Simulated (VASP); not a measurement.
# GaSb in VASP: settings compared

Aim: see how the results for GaSb move with the level of theory and the settings. Levels: LDA, r2SCAN. Tasks: single point.

Program: VASP 6.6.1. These are calculated values, not measurements. Logs are shortened: lines on timing, memory, paths and dates and some standing lists are left out, and cuts for length are marked.

## 1. The cell of the first run

The cell holds a slab with vacuum, 2 atoms: a = 4.268 Å, b = 4.268 Å, c = 24.600 Å, α = 90.00°, β = 90.00°, γ = 120.00°.

## 2. Single point, LDA

INCAR

```
ALGO = Normal
DIPOL = 0.5 0.5 0.333
EDIFF = 1E-6
ENCUT = 400
GGA_COMPAT = False
IDIPOL = 3
ISIF = 2
ISMEAR = -1
LASPH = True
LCHARG = False
LDIPOL = True
LREAL = False
LWAVE = False
NBANDS = 16
NELM = 120
NELMDL = -8
PREC = Accurate
SIGMA = 0.02
```

KPOINTS

```
k-points
0
Gamma
  6 6 1
```

POSCAR

```
GaSb
1.0
    4.2678853126      0.0000000000      0.0000000000
   -2.1339426563      3.6960971012      0.0000000000
    0.0000000000      0.0000000000     24.6000000000
Ga Sb
1 1
Direct
    0.3333333333      0.6666666667      0.3200048655
    0.6666666667      0.3333333333      0.3466618011
```

Potentials or basis: VASP PAW LDA potentials, release 64 (Ga_d, Sb).

Launch:

```bash
cat potpaw_LDA.64/Ga_d/POTCAR potpaw_LDA.64/Sb/POTCAR > POTCAR
mpirun -np 1 vasp_std > vasp.out
```

OUTCAR:

```text
EDIFF = 1E-6
   ENCUT = 400
   ISIF = 2
   ISMEAR = -1
   LASPH = True
   LREAL = False
   NELM = 120
   NELMDL = -8
   PREC = Accurate

 ion  position               nearest neighbor table
   1  0.333  0.667  0.320-   2 2.55   2 2.55   2 2.55
   2  0.667  0.333  0.347-   1 2.55   1 2.55   1 2.55

  LATTYP: Found a hexagonal cell.
 ALAT       =     4.2678853126
 C/A-ratio  =     5.7639786916

  Lattice vectors:

 A1 = (   4.2678853126,   0.0000000000,   0.0000000000)
 A2 = (  -2.1339426563,   3.6960971012,   0.0000000000)
 A3 = (   0.0000000000,   0.0000000000,  24.6000000000)

Analysis of symmetry for initial positions (statically):
=====================================================================
 Subroutine PRICEL returns:
 Original cell was already a primitive cell.

 Routine SETGRP: Setting up the symmetry group for a
 hexagonal supercell.

 Subroutine GETGRP returns: Found  6 space group operations
 (whereof  6 operations were pure point group operations)
 out of a pool of 24 trial point group operations.

The static configuration has the point symmetry C_3v.

Analysis of symmetry for dynamics (positions and initial velocities):
=====================================================================
 Subroutine PRICEL returns:
 Original cell was already a primitive cell.

 Routine SETGRP: Setting up the symmetry group for a
 hexagonal supercell.

 Subroutine GETGRP returns: Found  6 space group operations
 (whereof  6 operations were pure point group operations)
 out of a pool of 24 trial point group operations.

The dynamic configuration has the point symmetry C_3v.

 Subroutine INISYM returns: Found  6 space group operations
 (whereof  6 operations are pure point group operations),
 and found     1 'primitive' translations

----------------------------------------------------------------------------------------

                                     Primitive cell

  volume of cell :     388.0532

  direct lattice vectors                    reciprocal lattice vectors
     4.267885313  0.000000000  0.000000000     0.234308077  0.135277831  0.000000000
    -2.133942656  3.696097101  0.000000000     0.000000000  0.270555663  0.000000000
     0.000000000  0.000000000 24.600000000     0.000000000  0.000000000  0.040650407

  length of vectors
     4.267885313  4.267885313 24.600000000     0.270555663  0.270555663  0.040650407
[... 67 lines left out ...]
   IBRION =     -1    ionic relax: 0-MD 1-quasi-New 2-CG
   NFREE  =      0    steps in history (QN), initial steepest desc. (CG)
   ISIF   =      2    stress and relaxation
   ISYM   =      2    0-nonsym 1-usesym 2-fastsym
   POTIM  = 0.5000    time-step for ionic-motion
   TEBEG  =    0.0;   TEEND  =   0.0 temperature during run
   PSTRESS=    0.0 pullay stress
   NELECT =      18.0000    total number of electrons
   NUPDOWN=      -1.0000    fix difference up-down
   EMIN   =  10.00;   EMAX   =-10.00  energy-range for DOS
   EFERMI =   0.00;   METHOD = LEGACY
   ISMEAR =    -1;   SIGMA  =   0.02  broadening in eV -4-tet -1-fermi 0-gaus
   EFERMI_NEDOS =   21; number of points for ismear=-14 and -15
   IALGO  =     38    algorithm
   IMIX   =      4    mixing-type and parameters
     AMIX     =   0.40;   BMIX     =  1.00
     AMIX_MAG =   1.60;   BMIX_MAG =  1.00
  volume/ion in A,a.u.               =     194.03      1309.36
  Fermi-wavevector in a.u.,A,eV,Ry     =   0.588214  1.111563  4.707555  0.345996
  Thomas-Fermi vector in A             =   1.635391
   LORBIT       =      0    0 simple, 1 ext, 2 COOP (PROOUT), +10 PAW based schemes
   GGA     = CA    functional components
   LHFCALC =     F    Hartree Fock is set to
   AEXX    =    0.0000 exact exchange contribution
   IVDW    =     0    specifies the selected vdW correction
   LEPSILON=     F    determine dielectric tensor
   LRPA    =     F    only Hartree local field effects (RPA)
 non-spin polarized calculation
  energy-cutoff  :      400.00
  volume of cell :      388.05
 maximum number of plane-waves:      7080
 NGX is ok and might be reduce to    28
   NGX = 13   NGY = 13   NGZ = 81

 dipolmoment           0.000000      0.000000     -0.000001 electrons x Angstroem

 number of electron      17.9999997 magnetization

 dipolmoment           0.000000      0.000000      0.039972 electrons x Angstroem

 Free energy of the ion-electron system (eV)
  ---------------------------------------------------
  ext. energy  EPLUGINS =         0.00000000
  ---------------------------------------------------
  free energy    TOTEN  =        -7.60734696 eV

  energy without entropy =       -7.60734696  energy(sigma->0) =       -7.60734696

 E-fermi :  -3.3608     XC(G=0):  -1.8915

 val. band max:       -3.7930857683   @ k =   0.0000   0.0000   0.0000
 cond. band min:      -2.7644721558   @ k =   0.0000   0.0000   0.0000
 fundamental gap:      1.0286136125
 Fermi energy:        -3.3607732564

 k-point     1 :       0.0000    0.0000    0.0000
  band No.  band energies     occupation
      1     -18.5366      2.00000
      2     -18.4803      2.00000
      3     -18.4803      2.00000
      4     -18.4297      2.00000
      5     -18.4297      2.00000
      6     -14.0442      2.00000
[... 110 lines left out ...]
      3     -18.4801      2.00000
      4     -18.4376      2.00000
      5     -18.4114      2.00000
      6     -12.1081      2.00000
[... 8 lines left out ...]
     15       3.2700      0.00000
     16       3.3023      0.00000

------------------------ aborting loop because EDIFF is reached ----------------------------------------

 vacuum level on the upper side and lower side of the slab       (xc-potential included)         0.215        -0.234

  FORCE on cell =-STRESS in cart. coord.  units (eV):
  Direction    XX          YY          ZZ          XY          YZ          ZX
  --------------------------------------------------------------------------------------
  -------------------------------------------------------------------------------------
  Total        0.0376510      0.0376510     -0.0500085     -0.0000000      0.0000000      0.0000000
  in kB        0.1554520      0.1554520     -0.2064729     -0.0000000      0.0000000      0.0000000
  external PRESSURE =       0.0348104 kB  Pullay stress =       0.0000000 kB

 VOLUME and BASIS-vectors are now :
 -----------------------------------------------------------------------------
  energy-cutoff  :      400.00
  volume of cell :      388.05
      direct lattice vectors                 reciprocal lattice vectors
     4.267885313  0.000000000  0.000000000     0.234308077  0.135277831  0.000000000
    -2.133942656  3.696097101  0.000000000     0.000000000  0.270555663  0.000000000
     0.000000000  0.000000000 24.600000000     0.000000000  0.000000000  0.040650407

 POSITION                                       TOTAL-FORCE (eV/Angst)
 -----------------------------------------------------------------------------------
     -0.00000      2.46406      7.87212        -0.000000     -0.000000     -0.012718
      2.13394      1.23203      8.52788         0.000000      0.000000      0.012718
 -----------------------------------------------------------------------------------
    total drift:                                0.000001     -0.000001     -0.001449

  FREE ENERGIE OF THE ION-ELECTRON SYSTEM (eV)
  ---------------------------------------------------
  free  energy   TOTEN  =        -7.6073469639 eV

  energy  without entropy=       -7.6073469638  energy(sigma->0) =       -7.60734696

 vacuum level on the upper side and lower side of the slab         1.582         1.110
```

stdout:

```text
POSCAR found type information on POSCAR GaSb
 POSCAR found :  2 types and       2 ions
 scaLAPACK will be used
 LDA part: xc-table for (Slater(with rela. corr.)+CA(PZ))
 , standard interpolation
 POSCAR, INCAR and KPOINTS ok, starting setup
 FFT: planning ... GRIDC
 FFT: planning ... GRID_SOFT
 FFT: planning ... GRID
 WAVECAR not read
 entering main loop
```

Wall time 48 s (1 thread of Intel Xeon 8481C, shared host); peak memory 0.28 GiB.

Results:

| Quantity | Value |
| --- | --- |
| Free energy | -7.6073 eV |
| Largest force | 0.013 eV/Å |
| Band gap on the k mesh | 1.03 eV |

Forces in eV/Å, atoms in the order of the input:
```
Ga   0.000  0.000 -0.013
Sb   0.000  0.000  0.013
```

Levels at points of the mesh, in eV from the valence-band top:
| k point | band 7 | band 8 | band 9 | band 10 | band 11 | band 12 |
| --- | --- | --- | --- | --- | --- | --- |
| (0.00, 0.00, 0.00) | -2.53 | 0.00 | 0.00 | 1.03 | 3.03 | 4.28 |
| (0.50, 0.00, 0.00) | -5.97 | -1.45 | -0.58 | 1.32 | 2.23 | 5.76 |

Caveat: spin-orbit coupling is left out, which moves the levels of the heavy elements.

## 3. Single point, r2SCAN

This run uses another cell than the first one.

POSCAR

```
GaSb
1.0
    4.3260952118      0.0000000000      0.0000000000
   -2.1630476059      3.7465083526      0.0000000000
    0.0000000000      0.0000000000     24.6000000000
Ga Sb
1 1
Direct
    0.3333333333      0.6666666667      0.3202174010
    0.6666666667      0.3333333333      0.3464492656
```

INCAR.step1

```
  ALGO = Normal
  DIPOL = 0.5 0.5 0.333
  EDIFF = 1E-5
  ENCUT = 440
  GGA = PE
  GGA_COMPAT = F
  IDIPOL = 3
  ISMEAR = -1
  LASPH = T
  LCHARG = F
  LDIPOL = T
  LREAL = F
  LWAVE = T
  NBANDS = 16
  NELM = 120
  NELMDL = -8
  PREC = Accurate
  SIGMA = 0.02
```

INCAR.step2

```
  ALGO = Normal
  DIPOL = 0.5 0.5 0.333
  EDIFF = 1E-6
  ENCUT = 440
  GGA_COMPAT = F
  IDIPOL = 3
  ISIF = 2
  ISMEAR = -1
  ISTART = 1
  LASPH = T
  LCHARG = F
  LDIPOL = T
  LMIXTAU = T
  LREAL = F
  LWAVE = F
  METAGGA = R2SCAN
  NBANDS = 16
  NELM = 120
  PREC = Accurate
  SIGMA = 0.02
```

KPOINTS is that of step 2.

Potentials or basis: VASP PAW PBE potentials, release 64 (Ga_d, Sb).

Launch:

```bash
cat potpaw_PBE.64/Ga_d/POTCAR potpaw_PBE.64/Sb/POTCAR > POTCAR
cp INCAR.step1 INCAR
mpirun -np 1 vasp_std > vasp.out
cp INCAR.step2 INCAR
mpirun -np 1 vasp_std > vasp.out
```

Run time: 2.9 min. Hardware: 1 thread of Intel Xeon 8481C, shared host; peak memory 0.42 GiB.

It converged, with:

* Free energy: -36.6625 eV
* Largest force: 0.019 eV/Å
* Band gap on the k mesh: 1.28 eV (least direct gap 1.35 eV)

Forces in eV/Å, atoms in the order of the input:
```
Ga   0.000  0.000 -0.019
Sb   0.000  0.000  0.019
```

Levels at points of the mesh, in eV from the valence-band top:
```
           k point  band 5  band 6  band 7  band 8  band 9  band 10  band 11  band 12  band 13  band 14
(0.00, 0.00, 0.00)  -14.97  -10.43   -2.49   -0.07   -0.07     1.28     3.45     4.51     4.51     5.04
(0.50, 0.00, 0.00)  -14.95   -8.84   -6.03   -1.51   -0.54     1.55     2.56     6.28     7.07     7.57
```

Caveat: the PAW data sets were made with another functional, which shifts forces and pressure a little; spin-orbit coupling is left out, which moves the levels of the heavy elements.

## 4. Single point, LDA

This run uses another cell than the first one.

INCAR

```
SYSTEM = GaSb
PREC     = Accurate       ! precision mode
ENCUT    = 400            ! plane-wave cutoff, eV
EDIFF    = 1E-6           ! SCF threshold, eV
ISMEAR   = 0              ! smearing method
SIGMA    = 0.01           ! smearing width, eV
LREAL    = .FALSE.        ! projectors in reciprocal space
LASPH    = .TRUE.         ! aspherical terms in the spheres
NELM     = 120            ! most SCF steps
ALGO     = Normal         ! electronic algorithm
ISIF     = 2              ! what is computed and relaxed
LWAVE    = .FALSE.        ! write WAVECAR
LCHARG   = .TRUE.         ! write CHGCAR
LDIPOL   = .TRUE.       
IDIPOL   = 3            
DIPOL    = 0.5 0.5 0.333
LELF     = .TRUE.         ! ELF
LVHAR    = .TRUE.       
LVACPOTAV= .TRUE.       
NBANDS   = 16             ! bands
GGA_COMPAT= .FALSE.      
NELMDL   = -8
```

KPOINTS

```
Automatic mesh
0
G
  12 12 1
  0 0 0
```

POSCAR is that of step 3.

Potentials or basis: VASP PAW LDA potentials, release 64 (Ga_d, Sb).

Launch:

```bash
cat potpaw_LDA.64/Ga_d/POTCAR potpaw_LDA.64/Sb/POTCAR > POTCAR
mpirun -np 1 vasp_std > vasp.out
```

It took 1.9 min on 1 thread of Intel Xeon 8481C, shared host; peak memory 0.31 GiB.

The run converged. Its results:

| Quantity | Value |
| --- | --- |
| Free energy | -7.6177 eV |
| Largest force | 0.047 eV/Å |
| Band gap on the k mesh | 0.76 eV (least direct gap 0.85 eV) |

Forces in eV/Å, atoms in the order of the input:
```
Ga   0.000  0.000  0.047
Sb   0.000  0.000 -0.047
```

Levels at points of the mesh, in eV from the valence-band top:
| k point | band 6 | band 7 | band 8 | band 9 | band 10 | band 11 | band 12 | band 13 |
| --- | --- | --- | --- | --- | --- | --- | --- | --- |
| (0.00, 0.00, 0.00) | -10.12 | -2.48 | -0.09 | -0.09 | 0.76 | 3.07 | 4.17 | 4.17 |
| (0.50, 0.00, 0.00) | -8.63 | -5.90 | -1.46 | -0.56 | 1.29 | 2.17 | 5.75 | 6.53 |

Caveat: semilocal functionals underestimate gaps, and a narrow one can read as zero; spin-orbit coupling is left out, which moves the levels of the heavy elements.

## 5. Overview

```tsv
level	potentials or basis	cell	k mesh	cutoff (eV)	smearing	gap on the mesh (eV)	largest force (eV/Å)
LDA	VASP PAW LDA potentials, release 64 (Ga_d, Sb)	a = 4.268, b = 4.268, c = 24.600 Å, angles 90.0, 90.0, 120.0°, 2 atoms, atomic positions A	6 × 6 × 1	400	fermi-dirac 0.02 eV	1.03	0.01
r2SCAN	VASP PAW PBE potentials, release 64 (Ga_d, Sb)	a = 4.326, b = 4.326, c = 24.600 Å, angles 90.0, 90.0, 120.0°, 2 atoms, atomic positions B	6 × 6 × 1	440	fermi-dirac 0.02 eV	1.28	0.02
LDA	VASP PAW LDA potentials, release 64 (Ga_d, Sb)	a = 4.326, b = 4.326, c = 24.600 Å, angles 90.0, 90.0, 120.0°, 2 atoms, atomic positions B	12 × 12 × 1	400	gaussian 0.01 eV	0.76	0.05
```

Alike in all rows: task single point; no spin polarisation.

Caveats: spin-orbit coupling is left out, which moves the levels of the heavy elements; the PAW data sets were made with another functional, which shifts forces and pressure a little (at least some runs); semilocal functionals underestimate gaps, and a narrow one can read as zero (at least some runs).

Absolute energies hang on the potentials; compare differences alone.
